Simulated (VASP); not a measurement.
# Ru (P-1) in VASP: relaxation of cell and atoms with PBE

Aim: the relaxation of cell and atoms of Ru with PBE.

Program: VASP 6.6.1. These are calculated values, not measurements. Logs are shortened: lines on timing, memory, paths and dates and some standing lists are left out, and cuts for length are marked.

## Step 1: The cell of the first run

The typed cell holds 2 atoms: a = 3.261 Å, b = 2.815 Å, c = 3.673 Å, α = 74.03°, β = 78.81°, γ = 82.97°.

The cell was generated, and may not be a known phase.

## Step 2: Relaxation of cell and atoms, PBE

Input file INCAR:

```
PREC = Accurate
ENCUT = 500
EDIFF = 1E-7
ISMEAR = 0
SIGMA = 0.1
LREAL = F
LASPH = T
NELM = 300
ALGO = All
ISIF = 3
LWAVE = F
LCHARG = F
GGA = PE
IBRION = 2
NSW = 90
EDIFFG = -0.04
GGA_COMPAT = F
NELMIN = 4
ISEARCH = 1
KPAR = 4
```

Input file KPOINTS:

```
Automatic mesh
0
Gamma
  6 6 6
```

Input file POSCAR:

```
Ru
1.0
    3.2613295742      0.0000000000      0.0000000000
    0.3444821395      2.7934372110      0.0000000000
    0.7126270984      0.9306219210      3.4810298102
Ru
2
Direct
    0.8018285384      0.1728357256      0.5243750539
    0.1434115155      0.1204664152      0.8588408295
```

Potentials or basis: VASP PAW PBE potentials, release 64 (Ru_pv).

Run with:

```console
cat potpaw_PBE.64/Ru_pv/POTCAR > POTCAR
mpirun -np 4 vasp_std > vasp.out
```

OUTCAR:

```text
PREC = Accurate
   ENCUT = 500
   EDIFF = 1E-7
   ISMEAR = 0
   LREAL = F
   LASPH = T
   NELM = 300
   ISIF = 3
   GGA = PE
   IBRION = 2
   NSW = 90
   EDIFFG = -0.04
   NELMIN = 4

 ion  position               nearest neighbor table
   1  0.802  0.173  0.524-   2 1.78   2 2.26   2 2.52   2 3.04   2 3.23
   2  0.143  0.120  0.859-   1 1.78   1 2.26   1 2.52   1 3.04   1 3.23

  LATTYP: Found a triclinic cell.
 ALAT       =     3.2613295742
 B/A-ratio  =     2.4784010686
 C/A-ratio  =     1.7029272506
 COS(alpha) =     0.0081287418
 COS(beta)  =     0.3968845756
 COS(gamma) =     0.8951368607

  Lattice vectors:

 A1 = (   3.2613295742,   0.0000000000,   0.0000000000)
 A2 = (   7.2352862468,   0.9306219210,   3.4810298102)
 A3 = (   2.2042203363,  -3.7240591320,  -3.4810298102)

Analysis of symmetry for initial positions (statically):
=====================================================================
 Subroutine PRICEL returns:
 Original cell was already a primitive cell.

 Routine SETGRP: Setting up the symmetry group for a
 triclinic supercell.

 Subroutine GETGRP returns: Found  2 space group operations
 (whereof  1 operations were pure point group operations)
 out of a pool of  2 trial point group operations.

The static configuration has the point symmetry C_1 .
 The point group associated with its full space group is S_2 .

Analysis of symmetry for dynamics (positions and initial velocities):
=====================================================================
 Subroutine PRICEL returns:
 Original cell was already a primitive cell.

 Routine SETGRP: Setting up the symmetry group for a
 triclinic supercell.

 Subroutine GETGRP returns: Found  2 space group operations
 (whereof  1 operations were pure point group operations)
 out of a pool of  2 trial point group operations.

The dynamic configuration has the point symmetry C_1 .
 The point group associated with its full space group is S_2 .

 Subroutine INISYM returns: Found  2 space group operations
 (whereof  1 operations are pure point group operations),
 and found     1 'primitive' translations

----------------------------------------------------------------------------------------

                                     Primitive cell

  volume of cell :      31.7133

  direct lattice vectors                    reciprocal lattice vectors
     3.261329574  0.000000000  0.000000000     0.306623411 -0.037812301 -0.052662346
     0.344482140  2.793437211  0.000000000     0.000000000  0.357981914 -0.095703236
     0.712627098  0.930621921  3.481029810     0.000000000  0.000000000  0.287271312

  length of vectors
     3.261329574  2.814597555  3.673072703     0.313402312  0.370553856  0.287271312

  position of ions in fractional coordinates (direct lattice)
     0.801828538  0.172835726  0.524375054
     0.143411515  0.120466415  0.858840829

  ion indices of the primitive-cell ions
   primitive index   ion index
                 1           1
                 2           2

----------------------------------------------------------------------------------------

 KPOINTS: Automatic mesh

Automatic generation of k-mesh.
 Grid dimensions read from file:
 generate k-points for:    6    6    6

 Generating k-lattice:

  Cartesian coordinates                     Fractional coordinates (reciprocal lattice)
     0.051103902 -0.006302050 -0.008777058     0.166666667  0.000000000  0.000000000
     0.000000000  0.059663652 -0.015950539     0.000000000  0.166666667  0.000000000
     0.000000000  0.000000000  0.047878552     0.000000000  0.000000000  0.166666667

  Length of vectors
     0.052233719  0.061758976  0.047878552

  Shift w.r.t. Gamma in fractional coordinates (k-lattice)
     0.000000000  0.000000000  0.000000000

 Subroutine IBZKPT returns following result:
 ===========================================

 Found    112 irreducible k-points:

 Following reciprocal coordinates:
            Coordinates               Weight
  0.000000  0.000000  0.000000      1.000000
  0.166667  0.000000  0.000000      2.000000
  0.333333  0.000000  0.000000      2.000000
  0.500000  0.000000  0.000000      1.000000
  0.000000  0.166667  0.000000      2.000000
  0.166667  0.166667  0.000000      2.000000
[... 16 lines left out ...]
  0.333333  0.000000  0.166667      2.000000
  0.500000  0.000000  0.166667      2.000000
 [... further k-points ...]
   k-points           NKPTS =    112   k-points in BZ     NKDIM =    112   number of bands    NBANDS=     18
   number of dos      NEDOS =    301   number of ions     NIONS =      2
   total plane-waves  NPLWV =  16128
   dimension x,y,z NGX =    24 NGY =   24 NGZ =   28
   dimension x,y,z NGXF=    48 NGYF=   48 NGZF=   56
   ions per type =               2
   NGX,Y,Z   is equivalent  to a cutoff of  12.23, 14.18, 12.67 a.u.
   NGXF,Y,Z  is equivalent  to a cutoff of  24.47, 28.35, 25.35 a.u.
 SYSTEM =  unknown system
   PREC   = accura    normal or accurate (medium, high low for compatibility)
   ISTART =      0    job   : 0-new  1-cont  2-samecut
   ICHARG =      2    charge: 1-file 2-atom 10-const
   ISPIN  =      1    spin polarized calculation?
   LNONCOLLINEAR =      F non collinear calculations
   LSORBIT =      F    spin-orbit coupling
   LASPH  =      T    aspherical Exc in radial PAW
   ENCUT  =  500.0 eV  36.75 Ry    6.06 a.u.   5.95  5.13  6.70*2*pi/ulx,y,z
   NELM   =    300;   NELMIN=  4; NELMDL= -5     # of ELM steps
   EDIFF  = 0.1E-06   stopping-criterion for ELM
   LREAL  =      F    real-space projection
   EDIFFG = -.4E-01   stopping-criterion for IOM
   NSW    =     90    number of steps for IOM
   IBRION =      2    ionic relax: 0-MD 1-quasi-New 2-CG
   NFREE  =      1    steps in history (QN), initial steepest desc. (CG)
   ISIF   =      3    stress and relaxation
   ISYM   =      2    0-nonsym 1-usesym 2-fastsym
   POTIM  = 0.5000    time-step for ionic-motion
   TEBEG  =    0.0;   TEEND  =   0.0 temperature during run
   PSTRESS=    0.0 pullay stress
   NELECT =      28.0000    total number of electrons
   NUPDOWN=      -1.0000    fix difference up-down
   EMIN   =  10.00;   EMAX   =-10.00  energy-range for DOS
   EFERMI =   0.00;   METHOD = LEGACY
   ISMEAR =     0;   SIGMA  =   0.10  broadening in eV -4-tet -1-fermi 0-gaus
   EFERMI_NEDOS =   21; number of points for ismear=-14 and -15
   IALGO  =     58    algorithm
   IMIX   =      4    mixing-type and parameters
     AMIX     =   0.40;   BMIX     =  1.00
     AMIX_MAG =   1.60;   BMIX_MAG =  1.00
  volume/ion in A,a.u.               =      15.86       107.01
  Fermi-wavevector in a.u.,A,eV,Ry     =   1.570533  2.967877 33.559774  2.466574
  Thomas-Fermi vector in A             =   2.672252
   LORBIT       =      0    0 simple, 1 ext, 2 COOP (PROOUT), +10 PAW based schemes
   GGA     = PE    functional components
   LHFCALC =     F    Hartree Fock is set to
   AEXX    =    0.0000 exact exchange contribution
   IVDW    =     0    specifies the selected vdW correction
   LEPSILON=     F    determine dielectric tensor
   LRPA    =     F    only Hartree local field effects (RPA)
 conjugate gradient relaxation of ions
 non-spin polarized calculation
 Gauss-broadening in eV      SIGMA  =   0.10
  energy-cutoff  :      500.00
  volume of cell :       31.71
 maximum number of plane-waves:       820
   NGX = 11   NGY = 11   NGZ = 13

--------------------------------------- Ionic step        1  -------------------------------------------

 number of electron      28.0000001 magnetization

 Free energy of the ion-electron system (eV)
  ---------------------------------------------------
  ext. energy  EPLUGINS =         0.00000000
  ---------------------------------------------------
  free energy    TOTEN  =       -11.38495381 eV

  energy without entropy =      -11.37264099  energy(sigma->0) =      -11.37879740

------------------------ aborting loop because EDIFF is reached ----------------------------------------

  FORCE on cell =-STRESS in cart. coord.  units (eV):
  Direction    XX          YY          ZZ          XY          YZ          ZX
  --------------------------------------------------------------------------------------
  -------------------------------------------------------------------------------------
  Total       31.8307405      0.8496850     22.8150766      0.3111850      3.8075416     15.3611912
  in kB     1608.1108401     42.9266673   1152.6333174     15.7212788    192.3596150    776.0579161
  external PRESSURE =     934.5569416 kB  Pullay stress =       0.0000000 kB
[... 23 lines left out ...]
--------------------------------------- Ionic step        2  -------------------------------------------

 number of electron      28.0000020 magnetization

 E-fermi :   0.6315     XC(G=0):  -7.7179

 val. band max:        0.6297302407   @ k =   0.3333   0.5000   0.3333
 cond. band min:       0.6322140335   @ k =   0.0000   0.1667   0.0000
 fundamental gap:      0.0024837928
 Fermi energy:         0.6315154328

 k-point     1 :       0.0000    0.0000    0.0000
  band No.  band energies     occupation
      1     -41.6205      2.00000
      2     -41.5541      2.00000
      3     -41.4382      2.00000
      4     -41.4224      2.00000
      5     -40.8287      2.00000
      6     -40.1775      2.00000
[... 481 lines left out ...]
      5     -40.7701      2.00000
      6     -40.3716      2.00000
[... 10 lines left out ...]
     17       0.9544      0.00000
     18       1.3344      0.00000

 [... further k-points ...]

------------------------ aborting loop because EDIFF is reached ----------------------------------------

  FORCE on cell =-STRESS in cart. coord.  units (eV):
  Direction    XX          YY          ZZ          XY          YZ          ZX
  --------------------------------------------------------------------------------------
  -------------------------------------------------------------------------------------
  Total      -68.3884637    -16.7004235    -41.5319400     -3.1842910     -4.3660227    -41.0601823
  in kB    -1307.6107699   -319.3177976   -794.1048682    -60.8847316    -83.4798436   -785.0847011
  external PRESSURE =    -807.0111452 kB  Pullay stress =       0.0000000 kB
[... 53 lines left out ...]
  FREE ENERGIE OF THE ION-ELECTRON SYSTEM (eV)
  ---------------------------------------------------
  free  energy   TOTEN  =       -13.9095706344 eV

  energy  without entropy=      -13.8791126774  energy(sigma->0) =      -13.89434166

 E-fermi :   9.4341     XC(G=0): -12.6678

 val. band max:        9.4281437791   @ k =   0.0000   0.1667   0.3333
 cond. band min:       9.4396280299   @ k =   0.5000   0.1667   0.5000
 fundamental gap:      0.0114842507
 Fermi energy:         9.4341157642

 k-point     1 :       0.0000    0.0000    0.0000
  band No.  band energies     occupation
      1     -34.0933      2.00000
      2     -33.4004      2.00000
      3     -33.0928      2.00000
      4     -33.0296      2.00000
      5     -32.9791      2.00000
      6     -32.8671      2.00000
[... 481 lines left out ...]
      5     -33.0444      2.00000
      6     -32.9832      2.00000
[... 10 lines left out ...]
     17      10.2832      0.00000
     18      10.3878      0.00000

 [... further k-points ...]

[... ionic steps 4 to 48 ...]

--------------------------------------- Ionic step       49  -------------------------------------------

 number of electron      28.0000000 magnetization

------------------------ aborting loop because EDIFF is reached ----------------------------------------
[... 67 lines left out ...]
--------------------------------------- Ionic step       51  -------------------------------------------

 number of electron      28.0000000 magnetization

 Free energy of the ion-electron system (eV)
  ---------------------------------------------------
  ext. energy  EPLUGINS =         0.00000000
  ---------------------------------------------------
  free energy    TOTEN  =       -18.20167613 eV

  energy without entropy =      -18.19639176  energy(sigma->0) =      -18.19903394

 E-fermi :  12.5095     XC(G=0): -14.0069

 val. band max:       12.4459414454   @ k =   0.1667   0.0000   0.0000
 cond. band min:      12.5576112886   @ k =   0.1667   0.1667   0.1667
 fundamental gap:      0.1116698432
 Fermi energy:        12.5094664209

 k-point     1 :       0.0000    0.0000    0.0000
  band No.  band energies     occupation
      1     -30.9347      2.00000
      2     -30.4039      2.00000
      3     -30.4005      2.00000
      4     -30.0251      2.00000
      5     -30.0240      2.00000
      6     -29.9882      2.00000
[... 481 lines left out ...]
      5     -30.1700      2.00000
      6     -30.1685      2.00000
[... 10 lines left out ...]
     17      16.2323      0.00000
     18      16.2425      0.00000

 [... further k-points ...]

------------------------ aborting loop because EDIFF is reached ----------------------------------------

  FORCE on cell =-STRESS in cart. coord.  units (eV):
  Direction    XX          YY          ZZ          XY          YZ          ZX
  --------------------------------------------------------------------------------------
  -------------------------------------------------------------------------------------
  Total        0.0135130     -0.0026793     -0.0380999     -0.0032303     -0.0033932     -0.0030642
  in kB        0.7827818     -0.1552045     -2.2070497     -0.1871217     -0.1965620     -0.1775056
  external PRESSURE =      -0.5264908 kB  Pullay stress =       0.0000000 kB
[... 17 lines left out ...]
  FREE ENERGIE OF THE ION-ELECTRON SYSTEM (eV)
  ---------------------------------------------------
  free  energy   TOTEN  =       -18.2016761287 eV

  energy  without entropy=      -18.1963914972  energy(sigma->0) =      -18.19903381

 reached required accuracy - stopping structural energy minimisation
```

It took 7.1 min on 4 MPI ranks of Intel Xeon 6975P-C (Granite Rapids), shared host; peak memory 0.25 GiB.

What came out:

```yaml
Free_energy: -18.2017 eV
Relaxed_volume: 13.83 Å³/atom
Relaxed_cell: a = 2.706 Å, b = 2.704 Å, c = 4.644 Å, α = 54.48°, β = 89.94°, γ = 89.93°
Space_group_after_relaxing_to_0.1_Å: Fm-3m (No. 225)
Pressure_after_relaxing: -0.1 GPa
Largest_force_after_relaxing: 0.020 eV/Å
Band_gap_on_the_k_mesh: zero (bands 14 and 15 overlap by 2.83 eV)
```

Forces in eV/Å, atoms in the order of the input:
```
Ru   0.002 -0.019 -0.002
Ru  -0.002  0.019  0.002
```

Stress tensor (GPa, compression positive):
```
 0.08 -0.02 -0.02
-0.02 -0.02 -0.02
-0.02 -0.02 -0.22
```

Final structure:
```
Ru
1.0
     2.69641   -0.11910   -0.18838
     0.16478    2.61814    0.65604
     0.38086    1.68216    4.31235
Ru
2
Direct
  0.72232 0.14835 0.44147
  0.22292 0.14495 0.94174
```

Caveat: the k points lie up to 0.39 Å⁻¹ apart in the final cell, too coarse for converged energies and pressures of a metal; a cell axis changed by over 15 % at a fixed basis, so the end point is rough.

The gap in the log of VASP goes by the Fermi energy; the results here count the filled bands.